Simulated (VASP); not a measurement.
# Al95CuN95 (a cell with a defect) in VASP: relaxation of the atoms with PBE

Aim: the relaxation of the atoms of Al95CuN95 (a cell with a defect) with PBE.

Everything below comes from runs of VASP 6.6.1. Logs are shortened: lines on timing, memory, paths and dates and some standing lists are left out, and cuts for length are marked.

### Step 1. The cell of the first run

The cell holds a defect, 191 atoms: a = 12.519 Å, b = 12.519 Å, c = 15.052 Å, α = 90.00°, β = 90.00°, γ = 120.00°.

### Step 2. Relaxation of the atoms, PBE

Contents of INCAR:

```
SYSTEM = Al95CuN95
ALGO = Normal
EDIFF = 1E-7
EDIFFG = -0.03
ENCUT = 520
GGA = PE
IBRION = 2
ISIF = 2
ISMEAR = 0
LASPH = .TRUE.
LCHARG = .FALSE.
LREAL = Auto
LWAVE = .FALSE.
NCORE = 2
NELECT = 772.0
NELM = 60
NSW = 100
PREC = Accurate
SIGMA = 0.01
```

Contents of KPOINTS:

```
k-points
0
G
  1 1 1
  0 0 0
```

Contents of POSCAR:

```
Al95CuN95
1.0
   12.5190278300      0.0000001200      0.0000000000
   -6.2595140100     10.8417960700      0.0000000000
    0.0000000000      0.0000000000     15.0522098900
Al N Cu
95 95 1
Direct
    0.1666666700      0.0833333300      0.1664117900
    0.0833333300      0.1666666700      0.3330784600
    0.1666666700      0.0833333300      0.4997451200
    0.0833333300      0.1666666700      0.6664117900
    0.1666666700      0.0833333300      0.8330784600
    0.0833333300      0.1666666700      0.9997451200
[... 183 lines left out ...]
    0.8333333300      0.9166666700      0.7935882100
    0.6666666700      0.5833333300      0.4997451200
```

Potentials or basis: VASP PAW PBE potentials, release 64 (Al, N, Cu).

Run with:

```console
$ cat potpaw_PBE.64/Al/POTCAR potpaw_PBE.64/N/POTCAR potpaw_PBE.64/Cu/POTCAR > POTCAR
$ mpirun -np 8 vasp_gam > vasp.out
```

OUTCAR:

```text
SYSTEM = Al95CuN95
   EDIFF = 1E-7
   EDIFFG = -0.03
   ENCUT = 520
   GGA = PE
   IBRION = 2
   ISIF = 2
   ISMEAR = 0
   LASPH = .TRUE.
   LREAL = Auto
   NELECT = 772.0
   NELM = 60
   NSW = 100
   PREC = Accurate

 ion  position               nearest neighbor table
   1  0.167  0.083  0.166- 115 1.90 121 1.90  97 1.90  96 1.91  24 3.09  20 3.09  30 3.09  26 3.09
                             6 3.09   2 3.09   7 3.13  19 3.13  25 3.13  72 3.13  31 3.13  90 3.13
   2  0.083  0.167  0.333- 102 1.90 167 1.90  96 1.90  99 1.91   9 3.09  74 3.09   7 3.09  72 3.09
                             3 3.09   1 3.09   8 3.13  20 3.13  73 3.13  26 3.13  32 3.13  91 3.13
   3  0.167  0.083  0.500- 117 1.90 123 1.90  99 1.90  98 1.91  20 3.09  26 3.09  22 3.09  28 3.09
                             2 3.09   4 3.09  21 3.13   9 3.13  27 3.13  74 3.13  33 3.13  92 3.13
   4  0.083  0.167  0.666- 104 1.90 169 1.90  98 1.90 101 1.91   9 3.09  11 3.09  74 3.09  76 3.09
                             3 3.09   5 3.09  10 3.13  22 3.13  75 3.13  28 3.13  34 3.13  93 3.13
   5  0.167  0.083  0.833- 119 1.90 125 1.90 101 1.90 100 1.91  24 3.09  30 3.09  22 3.09  28 3.09
                             6 3.09   4 3.09  23 3.13  11 3.13  29 3.13  76 3.13  35 3.13  94 3.13
   6  0.083  0.167  1.000- 106 1.90 171 1.90 100 1.90  97 1.91  11 3.09  76 3.09   7 3.09  72 3.09
                             5 3.09   1 3.09  12 3.13  24 3.13  30 3.13  77 3.13  36 3.13  95 3.13
   7  0.167  0.333  0.166-  97 1.90 127 1.90 103 1.90 102 1.91   6 3.09   2 3.09  36 3.09  32 3.09
                            12 3.09   8 3.09   1 3.13  13 3.13  31 3.13  78 3.13  72 3.13  37 3.13
   8  0.083  0.417  0.333- 108 1.90 173 1.90 102 1.90 105 1.91  15 3.09  80 3.09  13 3.09  78 3.09
                             9 3.09   7 3.09  14 3.13   2 3.13  79 3.13  32 3.13  73 3.13  38 3.13
   9  0.167  0.333  0.500-  99 1.90 129 1.90 105 1.90 104 1.91   2 3.09  32 3.09   4 3.09  34 3.09
                             8 3.09  10 3.09   3 3.13  15 3.13  33 3.13  80 3.13  74 3.13  39 3.13
  10  0.083  0.417  0.666- 110 1.90 175 1.90 104 1.90 107 1.91  15 3.09  17 3.09  80 3.09  82 3.09
                             9 3.09  11 3.09  16 3.13   4 3.13  81 3.13  34 3.13  75 3.13  40 3.13
  11  0.167  0.333  0.833- 101 1.90 131 1.90 107 1.90 106 1.91   6 3.09  36 3.09   4 3.09  34 3.09
                            12 3.09  10 3.09   5 3.13  17 3.13  35 3.13  82 3.13  76 3.13  41 3.13
[... 261 lines left out ...]
 189  0.917  0.833  0.960-  89 1.90  24 1.90  95 1.90  94 1.91
 190  0.833  0.917  0.794-  76 1.90  70 1.90  94 1.90  93 1.91
 191  0.667  0.583  0.500- 182 1.90 158 1.90 157 1.91

  LATTYP: Found a hexagonal cell.
 ALAT       =    12.5190278300
 C/A-ratio  =     1.2023465475

  Lattice vectors:

 A1 = (  12.5190278300,   0.0000001200,   0.0000000000)
 A2 = (  -6.2595140100,  10.8417960700,   0.0000000000)
 A3 = (   0.0000000000,   0.0000000000,  15.0522098900)

Analysis of symmetry for initial positions (statically):
=====================================================================
 Subroutine PRICEL returns:
 Original cell was already a primitive cell.

 Routine SETGRP: Setting up the symmetry group for a
 hexagonal supercell.

 Subroutine GETGRP returns: Found  2 space group operations
 (whereof  1 operations were pure point group operations)
 out of a pool of 24 trial point group operations.

The static configuration has the point symmetry C_1 .
 The point group associated with its full space group is C_1h.

Analysis of symmetry for dynamics (positions and initial velocities):
=====================================================================
 Subroutine PRICEL returns:
 Original cell was already a primitive cell.

 Routine SETGRP: Setting up the symmetry group for a
 hexagonal supercell.

 Subroutine GETGRP returns: Found  2 space group operations
 (whereof  1 operations were pure point group operations)
 out of a pool of 24 trial point group operations.

The dynamic configuration has the point symmetry C_1 .
 The point group associated with its full space group is C_1h.

 Subroutine INISYM returns: Found  2 space group operations
 (whereof  1 operations are pure point group operations),
 and found     1 'primitive' translations

----------------------------------------------------------------------------------------

                                     Primitive cell

  volume of cell :    2043.0176

  direct lattice vectors                    reciprocal lattice vectors
    12.519027830  0.000000120  0.000000000     0.079878407  0.046117820  0.000000000
    -6.259514010 10.841796070  0.000000000    -0.000000001  0.092235640  0.000000000
     0.000000000  0.000000000 15.052209890     0.000000000  0.000000000  0.066435428

  length of vectors
    12.519027830 12.519027824 15.052209890     0.092235640  0.092235640  0.066435428

  position of ions in fractional coordinates (direct lattice)
     0.166666670  0.083333330  0.166411790
     0.083333330  0.166666670  0.333078460
     0.166666670  0.083333330  0.499745120
     0.083333330  0.166666670  0.666411790
     0.166666670  0.083333330  0.833078460
     0.083333330  0.166666670  0.999745120
[... 55 lines left out ...]
     0.583333330  0.666666670  0.333078460
     0.583333330  0.666666670  0.666411790
   k-points           NKPTS =      1   k-points in BZ     NKDIM =      1   number of bands    NBANDS=    484
   number of dos      NEDOS =    301   number of ions     NIONS =    191
   total plane-waves  NPLWV = ******
   dimension x,y,z NGX =    96 NGY =   96 NGZ =  112
   dimension x,y,z NGXF=   192 NGYF=  192 NGZF=  224
   ions per type =              95  95   1
   NGX,Y,Z   is equivalent  to a cutoff of  12.75, 12.75, 12.37 a.u.
   NGXF,Y,Z  is equivalent  to a cutoff of  25.50, 25.50, 24.74 a.u.
 SYSTEM =  Al95CuN95
   PREC   = accura    normal or accurate (medium, high low for compatibility)
   ISTART =      0    job   : 0-new  1-cont  2-samecut
   ICHARG =      2    charge: 1-file 2-atom 10-const
   ISPIN  =      1    spin polarized calculation?
   LNONCOLLINEAR =      F non collinear calculations
   LSORBIT =      F    spin-orbit coupling
   LASPH  =      T    aspherical Exc in radial PAW
   ENCUT  =  520.0 eV  38.22 Ry    6.18 a.u.  23.28 23.28 27.99*2*pi/ulx,y,z
   NELM   =     60;   NELMIN=  2; NELMDL= -5     # of ELM steps
   EDIFF  = 0.1E-06   stopping-criterion for ELM
   LREAL  =      T    real-space projection
   EDIFFG = -.3E-01   stopping-criterion for IOM
   NSW    =    100    number of steps for IOM
   IBRION =      2    ionic relax: 0-MD 1-quasi-New 2-CG
   NFREE  =      1    steps in history (QN), initial steepest desc. (CG)
   ISIF   =      2    stress and relaxation
   ISYM   =      2    0-nonsym 1-usesym 2-fastsym
   POTIM  = 0.5000    time-step for ionic-motion
   TEBEG  =    0.0;   TEEND  =   0.0 temperature during run
   PSTRESS=    0.0 pullay stress
   NELECT =     772.0000    total number of electrons
   NUPDOWN=      -1.0000    fix difference up-down
   EMIN   =  10.00;   EMAX   =-10.00  energy-range for DOS
   EFERMI =   0.00;   METHOD = LEGACY
   ISMEAR =     0;   SIGMA  =   0.01  broadening in eV -4-tet -1-fermi 0-gaus
   EFERMI_NEDOS =   21; number of points for ismear=-14 and -15
   IALGO  =     38    algorithm
   IMIX   =      4    mixing-type and parameters
     AMIX     =   0.40;   BMIX     =  1.00
     AMIX_MAG =   1.60;   BMIX_MAG =  1.00
  volume/ion in A,a.u.               =      10.70        72.18
  Fermi-wavevector in a.u.,A,eV,Ry     =   1.183559  2.236602 19.059202  1.400812
  Thomas-Fermi vector in A             =   2.319791
   LORBIT       =      0    0 simple, 1 ext, 2 COOP (PROOUT), +10 PAW based schemes
   GGA     = PE    functional components
   LHFCALC =     F    Hartree Fock is set to
   AEXX    =    0.0000 exact exchange contribution
   IVDW    =     0    specifies the selected vdW correction
   LEPSILON=     F    determine dielectric tensor
   LRPA    =     F    only Hartree local field effects (RPA)
 conjugate gradient relaxation of ions
 non-spin polarized calculation
 Gauss-broadening in eV      SIGMA  =   0.01
  energy-cutoff  :      520.00
  volume of cell :     2043.02
 maximum number of plane-waves:     27553
 NGX is ok and might be reduce to    96

--------------------------------------- Ionic step        1  -------------------------------------------

 number of electron     771.9999924 magnetization

 Free energy of the ion-electron system (eV)
  ---------------------------------------------------
  ext. energy  EPLUGINS =         0.00000000
  ---------------------------------------------------
  free energy    TOTEN  =     -1403.52916684 eV

  energy without entropy =    -1403.52916684  energy(sigma->0) =    -1403.52916684

------------------------ aborting loop because EDIFF is reached ----------------------------------------

  FORCE on cell =-STRESS in cart. coord.  units (eV):
  Direction    XX          YY          ZZ          XY          YZ          ZX
  --------------------------------------------------------------------------------------
  -------------------------------------------------------------------------------------
  Total       10.6250870      5.2563851      8.4651245      0.0000001     -2.1342285      0.0000000
  in kB        8.3324165      4.1221676      6.6385285      0.0000000     -1.6737069      0.0000000
  external PRESSURE =       6.3643709 kB  Pullay stress =       0.0000000 kB
[... 656 lines left out ...]
  FREE ENERGIE OF THE ION-ELECTRON SYSTEM (eV)
  ---------------------------------------------------
  free  energy   TOTEN  =     -1404.3383669507 eV

  energy  without entropy=    -1404.3383669507  energy(sigma->0) =    -1404.33836695

[... ionic steps 4 to 17 ...]

--------------------------------------- Ionic step       18  -------------------------------------------

 number of electron     771.9999958 magnetization

------------------------ aborting loop because EDIFF is reached ----------------------------------------

  FORCE on cell =-STRESS in cart. coord.  units (eV):
  Direction    XX          YY          ZZ          XY          YZ          ZX
  --------------------------------------------------------------------------------------
  -------------------------------------------------------------------------------------
  Total        8.4818934      2.8590965      3.8042454      0.0000001     -2.9258223      0.0000000
  in kB        6.6516790      2.2421636      2.9833692      0.0000000     -2.2944913      0.0000000
  external PRESSURE =       3.9590706 kB  Pullay stress =       0.0000000 kB
[... 435 lines left out ...]
  energy  without entropy=    -1404.7907670486  energy(sigma->0) =    -1404.79076705

--------------------------------------- Ionic step       20  -------------------------------------------

 number of electron     771.9999957 magnetization

 Free energy of the ion-electron system (eV)
  ---------------------------------------------------
  ext. energy  EPLUGINS =         0.00000000
  ---------------------------------------------------
  free energy    TOTEN  =     -1404.79246125 eV

  energy without entropy =    -1404.79246125  energy(sigma->0) =    -1404.79246125

 E-fermi :   7.0156     XC(G=0): -10.8255

 val. band max:        6.9566025095   @ k =   0.0000   0.0000   0.0000
 cond. band min:      10.0481878152   @ k =   0.0000   0.0000   0.0000
 fundamental gap:      3.0915853058
 Fermi energy:         7.0156185786

 k-point     1 :       0.0000    0.0000    0.0000
  band No.  band energies     occupation
      1      -9.1515      2.00000
      2      -8.7572      2.00000
      3      -8.7185      2.00000
      4      -8.4661      2.00000
      5      -8.4582      2.00000
      6      -8.4386      2.00000
[... 390 lines left out ...]
    397      11.4565      0.00000
    398      11.4867      0.00000
 [bands above 398 left out]

------------------------ aborting loop because EDIFF is reached ----------------------------------------

  FORCE on cell =-STRESS in cart. coord.  units (eV):
  Direction    XX          YY          ZZ          XY          YZ          ZX
  --------------------------------------------------------------------------------------
  -------------------------------------------------------------------------------------
  Total        8.4935198      2.9433542      3.8003898      0.0000001     -2.9146510      0.0000000
  in kB        6.6607967      2.3082402      2.9803455      0.0000000     -2.2857305      0.0000000
  external PRESSURE =       3.9831275 kB  Pullay stress =       0.0000000 kB
[... 206 lines left out ...]
  FREE ENERGIE OF THE ION-ELECTRON SYSTEM (eV)
  ---------------------------------------------------
  free  energy   TOTEN  =     -1404.7924612540 eV

  energy  without entropy=    -1404.7924612540  energy(sigma->0) =    -1404.79246125

 reached required accuracy - stopping structural energy minimisation
```

It took 1.9 h on 8 MPI ranks of Intel Xeon Platinum 8375C at 2.90GHz (Ice Lake), shared host; peak memory 0.48 GiB.

Results:

- Free energy: -1404.7925 eV
- Energy gained by relaxing: 6.6 meV/atom
- Ionic steps: 20
- Largest force after relaxing: 0.022 eV/Å

Step by step:
```csv
step,energy change (eV),largest force (eV/Å),pressure (GPa)
1,0.0000,2.8568,0.64
2,-0.5152,1.7668,0.68
3,-0.8092,1.1707,0.60
4,-0.9630,0.8474,0.56
5,-0.9652,0.8081,0.56
6,-1.0400,0.6692,0.52
7,-1.0499,0.5901,0.51
8,-1.1143,0.4841,0.48
9,-1.1455,0.3970,0.44
10,-1.1963,0.2844,0.42
11,-1.1967,0.2732,0.42
12,-1.2310,0.1821,0.40
13,-1.2325,0.1587,0.40
14,-1.2502,0.1081,0.40
15,-1.2505,0.1034,0.40
16,-1.2580,0.0646,0.40
17,-1.2581,0.0659,0.40
18,-1.2616,0.0466,0.40
19,-1.2616,0.0465,0.40
20,-1.2633,0.0219,0.40
```

Levels at points of the mesh, in eV from the Fermi level:
```tsv
k point	band 382	band 383	band 384	band 385	band 386	band 387	band 388	band 389	band 390	band 391
(0.00, 0.00, 0.00)	-0.97	-0.93	-0.43	-0.16	-0.06	3.03	3.12	3.38	3.67	3.81
```

Caveat: the k points lie up to 0.58 Å⁻¹ apart; the cell carries a net charge on a neutralising background, which shifts energy and pressure; the cell is charged against a uniform background, so pressure and absolute levels hang on convention.
